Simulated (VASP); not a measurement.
# Zn (Fm-3m) in VASP: single point with HSE06

Aim: the single point of Zn with HSE06.

Program: VASP 6.6.1. These are calculated values, not measurements. Logs are shortened: lines on timing, memory, paths and dates and some standing lists are left out, and cuts for length are marked.

### 1 The cell of the first run

The structure is cubic, space group Fm-3m (No. 225). Conventional cell: a = 3.919 Å, b = 3.919 Å, c = 3.919 Å, α = 90.00°, β = 90.00°, γ = 90.00°. Zn (site symmetry m-3m) has 12 Zn at 2.77 Å within 3.7 Å.

This isn't the form of Zn at room conditions, which is hcp.

### 2 Single point, HSE06

Input file POSCAR:

```
Zn
1.0
    0.0000000000      1.9597343908      1.9597343908
    1.9597343908      0.0000000000      1.9597343908
    1.9597343908      1.9597343908      0.0000000000
Zn
1
Direct
    0.0000000000      0.0000000000      0.0000000000
```

Input file INCAR.step1:

```
PREC = Accurate
ENCUT = 520
EDIFF = 1E-5
ISMEAR = 0
SIGMA = 0.05
LREAL = False
LASPH = True
NELM = 100
ALGO = Normal
ISIF = 2
LWAVE = True
NBANDS = 12
GGA = PE
KPAR = 2
```

Input file INCAR.step2:

```
PREC = Accurate
ENCUT = 520
EDIFF = 1E-7
ISMEAR = 0
SIGMA = 0.05
LREAL = False
LASPH = True
NELM = 100
ALGO = Normal
ISIF = 2
LWAVE = False
LCHARG = True
GGA = PE
LHFCALC = True
HFSCREEN = 0.2079
PRECFOCK = Normal
LVHAR = True
NBANDS = 12
ISTART = 1
KPAR = 2
```

Input file KPOINTS:

```
Automatic mesh
0
Gamma
  10 10 10
```

Potentials or basis: VASP PAW PBE potentials, release 64 (Zn).

Started as:

```sh
> cat potpaw_PBE.64/Zn/POTCAR > POTCAR
> cp INCAR.step1 INCAR
> mpirun -np 2 vasp_std > vasp.out
> cp INCAR.step2 INCAR
> mpirun -np 2 vasp_std > vasp.out
```

OUTCAR:

```text
PREC = Accurate
   ENCUT = 520
   EDIFF = 1E-7
   ISMEAR = 0
   LREAL = False
   LASPH = True
   NELM = 100
   ISIF = 2
   GGA = PE
   LHFCALC = True
   HFSCREEN = 0.2079
   PRECFOCK = Normal
   ISTART = 1

 ion  position               nearest neighbor table
   1  0.000  0.000  0.000-

  LATTYP: Found a face centered cubic cell.
 ALAT       =     3.9194687816

  Lattice vectors:

 A1 = (   0.0000000000,   1.9597343908,   1.9597343908)
 A2 = (   1.9597343908,   0.0000000000,   1.9597343908)
 A3 = (   1.9597343908,   1.9597343908,   0.0000000000)

Analysis of symmetry for initial positions (statically):
=====================================================================
 Subroutine PRICEL returns:
 Original cell was already a primitive cell.

 Routine SETGRP: Setting up the symmetry group for a
 face centered cubic supercell.

 Subroutine GETGRP returns: Found 48 space group operations
 (whereof 48 operations were pure point group operations)
 out of a pool of 48 trial point group operations.

The static configuration has the point symmetry O_h .

Analysis of symmetry for dynamics (positions and initial velocities):
=====================================================================
 Subroutine PRICEL returns:
 Original cell was already a primitive cell.

 Routine SETGRP: Setting up the symmetry group for a
 face centered cubic supercell.

 Subroutine GETGRP returns: Found 48 space group operations
 (whereof 48 operations were pure point group operations)
 out of a pool of 48 trial point group operations.

The dynamic configuration has the point symmetry O_h .

 Subroutine INISYM returns: Found 48 space group operations
 (whereof 48 operations are pure point group operations),
 and found     1 'primitive' translations

----------------------------------------------------------------------------------------

                                     Primitive cell

  volume of cell :      15.0530

  direct lattice vectors                    reciprocal lattice vectors
     0.000000000  1.959734391  1.959734391    -0.255136616  0.255136616  0.255136616
     1.959734391  0.000000000  1.959734391     0.255136616 -0.255136616  0.255136616
     1.959734391  1.959734391  0.000000000     0.255136616  0.255136616 -0.255136616

  length of vectors
     2.771482954  2.771482954  2.771482954     0.441909581  0.441909581  0.441909581

[... 94 lines left out ...]
   EFERMI_NEDOS =   21; number of points for ismear=-14 and -15
   IALGO  =     38    algorithm
   IMIX   =      1    mixing-type and parameters
     AMIX     =   0.40;   BMIX     =  1.00
     AMIX_MAG =   1.60;   BMIX_MAG =  1.00
  volume/ion in A,a.u.               =      15.05       101.58
  Fermi-wavevector in a.u.,A,eV,Ry     =   1.517964  2.868535 31.350729  2.304214
  Thomas-Fermi vector in A             =   2.627148
   LORBIT       =      0    0 simple, 1 ext, 2 COOP (PROOUT), +10 PAW based schemes
   GGA     = PE    functional components
   LHFCALC =     T    Hartree Fock is set to
   PRECFOCK=normal    Normal, Fast or Accurate (Low or Medium for compatibility)
   ENCUT4O =  -1.0   cutoff for four orbital integrals eV
   NKREDX  =     1    reduce k-point grid by
   NKREDY  =     1    reduce k-point grid by
   NKREDZ  =     1    reduce k-point grid by
   AEXX    =    0.2500 exact exchange contribution
   HFSCREEN=    0.2079 screening length (either q_TF or 0.3 A-1)
   HFSCREENC=   0.2079 screening length for correlation (either q_TF or 0.3 A-1)
   ENCUTFOCK=  -1.0 apply spherical cutoff to Coloumb kernel
   IVDW    =     0    specifies the selected vdW correction
   LEPSILON=     F    determine dielectric tensor
   LRPA    =     F    only Hartree local field effects (RPA)
 non-spin polarized calculation
 Gauss-broadening in eV      SIGMA  =   0.05
  energy-cutoff  :      520.00
  volume of cell :       15.05
 maximum number of plane-waves:       414
 NGX is ok and might be reduce to    24

 number of electron      12.0000009 magnetization

 Free energy of the ion-electron system (eV)
  ---------------------------------------------------
  ext. energy  EPLUGINS =         0.00000000
  ---------------------------------------------------
  free energy    TOTEN  =        -1.22765148 eV

  energy without entropy =       -1.22678243  energy(sigma->0) =       -1.22721695

 E-fermi :   3.2175     XC(G=0):  -9.4911

 val. band max:        3.1613471701   @ k =  -0.4000   0.4000   0.0000
 cond. band min:       3.2270777850   @ k =  -0.4000   0.2000   0.0000
 fundamental gap:      0.0657306150
 Fermi energy:         3.2174800385

 k-point     1 :       0.0000    0.0000    0.0000
  band No.  band energies     occupation
      1      -8.6341      2.00000
      2      -6.7937      2.00000
      3      -6.7937      2.00000
      4      -6.7937      2.00000
      5      -6.4110      2.00000
      6      -6.4110      2.00000
      7      22.8239      0.00000
      8      22.8239      0.00000
      9      22.8239      0.00000
     10      22.9604      0.00000
     11      25.3508      0.00000
     12      25.3508      0.00000
[... 331 lines left out ...]
 k-point    24 :       0.4000    0.3000    0.0000
  band No.  band energies     occupation
      1      -7.2664      2.00000
      2      -7.2025      2.00000
      3      -6.2998      2.00000
      4      -6.2931      2.00000
      5      -6.1165      2.00000
      6      -2.3732      2.00000
      7      11.0939      0.00000
      8      11.5797      0.00000
      9      13.8883      0.00000
     10      17.3638      0.00000
     11      20.2449      0.00000
     12      34.9954      0.00000

 [... further k-points ...]

------------------------ aborting loop because EDIFF is reached ----------------------------------------

  FORCE on cell =-STRESS in cart. coord.  units (eV):
  Direction    XX          YY          ZZ          XY          YZ          ZX
  --------------------------------------------------------------------------------------
  -------------------------------------------------------------------------------------
  Total        0.0158427      0.0158427      0.0158427      0.0000000      0.0000000     -0.0000000
  in kB        1.6862342      1.6862342      1.6862342      0.0000000      0.0000000     -0.0000000
  external PRESSURE =       1.6862342 kB  Pullay stress =       0.0000000 kB

 VOLUME and BASIS-vectors are now :
 -----------------------------------------------------------------------------
  energy-cutoff  :      520.00
  volume of cell :       15.05
      direct lattice vectors                 reciprocal lattice vectors
     0.000000000  1.959734391  1.959734391    -0.255136616  0.255136616  0.255136616
     1.959734391  0.000000000  1.959734391     0.255136616 -0.255136616  0.255136616
     1.959734391  1.959734391  0.000000000     0.255136616  0.255136616 -0.255136616

 POSITION                                       TOTAL-FORCE (eV/Angst)
 -----------------------------------------------------------------------------------
      0.00000      0.00000      0.00000         0.000000     -0.000000      0.000000
 -----------------------------------------------------------------------------------
    total drift:                                0.000002      0.000003      0.000003

  FREE ENERGIE OF THE ION-ELECTRON SYSTEM (eV)
  ---------------------------------------------------
  free  energy   TOTEN  =        -1.2276514767 eV

  energy  without entropy=       -1.2267824294  energy(sigma->0) =       -1.22721695
```

OUTCAR.step1:

```text
PREC = Accurate
   ENCUT = 520
   EDIFF = 1E-5
   ISMEAR = 0
   LREAL = False
   LASPH = True
[... 577 lines left out ...]
 POSITION                                       TOTAL-FORCE (eV/Angst)
 -----------------------------------------------------------------------------------
      0.00000      0.00000      0.00000        -0.000000      0.000000      0.000000
 -----------------------------------------------------------------------------------
    total drift:                               -0.000000     -0.000000     -0.000000

  FREE ENERGIE OF THE ION-ELECTRON SYSTEM (eV)
  ---------------------------------------------------
  free  energy   TOTEN  =        -1.0841106947 eV

  energy  without entropy=       -1.0830639201  energy(sigma->0) =       -1.08358731
```

OSZICAR.step1:

```text
N       E                     dE             d eps       ncg     rms          rms(c)
DAV:   1     0.405915921192E+02    0.40592E+02   -0.65399E+03  1184   0.157E+03
DAV:   2    -0.783276397331E-01   -0.40670E+02   -0.38266E+02  1152   0.208E+02
DAV:   3    -0.118326844241E+01   -0.11049E+01   -0.11034E+01  1336   0.349E+01
DAV:   4    -0.118547730466E+01   -0.22089E-02   -0.22088E-02  1252   0.148E+00
DAV:   5    -0.118547903457E+01   -0.17299E-05   -0.17298E-05  1268   0.412E-02    0.284E+00
DAV:   6    -0.109109985652E+01    0.94379E-01   -0.50885E-01  1360   0.144E+01    0.217E+00
DAV:   7    -0.108624370174E+01    0.48562E-02   -0.96729E-03  1256   0.193E+00    0.110E+00
DAV:   8    -0.108410323217E+01    0.21405E-02   -0.11182E-03  1340   0.480E-01    0.369E-02
DAV:   9    -0.108411069474E+01   -0.74626E-05   -0.98353E-05  1536   0.140E-01
   1 F= -.10841107E+01 E0= -.10835873E+01  d E =-.104677E-02
```

Run time: 32 min. Hardware: 2 MPI ranks of Intel Xeon Platinum 8488C (Sapphire Rapids), shared host; peak memory 0.24 GiB.

Results:

* Free energy: -1.2277 eV
* Pressure: 0.2 GPa
* Band gap on the k mesh: zero (bands 6 and 7 overlap by 2.73 eV)

Caveat: the PAW data sets were made with another functional, which shifts forces and pressure a little.

The gap in the log of VASP goes by the Fermi energy; the results here count the filled bands.